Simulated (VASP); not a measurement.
Crystal: NbAl.

```xyz
2
Lattice="2.7990 0.0000 0.0000 -1.3995 2.4240 0.0000 0.0000 0.0000 4.2146" Properties=species:S:1:pos:R:3 pbc="T T T"
Al    0.0000    0.0000    0.0000
Nb    0.0000    1.6160    2.1073
```

This cell differs from its parent crystal: Sc replaced by Al, lengths x 0.912, strained.

Base run:

| Quantity | Value |
| --- | --- |
| Program | VASP 6.6.1 |
| Functional | PBE |
| Potentials or basis | VASP PAW PBE potentials, release 64 (Al, Nb_sv) |
| Cutoff | 500 eV |
| k mesh | 18 × 18 × 10 |
| Occupations | gaussian, width 0.1 eV |
| Spin | no spin polarisation |

Its results: band gap on the k mesh zero (bands 8 and 9 overlap by 2.45 eV); pressure 39.5 GPa.

Problem. The run is repeated on the same cell with these changes: k mesh from 18 × 18 × 10 to 9 × 9 × 4. What comes out?

Solution. Band gap on the k mesh zero (bands 8 and 9 overlap by 2.22 eV); pressure 40.3 GPa.

Caveats: some runs use coarse meshes; the stress differs along the axes, from 34 to 51 GPa (at least some runs).

Time and hardware: of two timed runs behind this (PBE single point; inputs of 2 atoms), the shorter needed 19 s of wall time and the longer 68 s, on one MPI rank of Intel Xeon 8481C. Launch command: `mpirun -np 1 vasp_std > vasp.out`. The hosts were shared with other jobs.
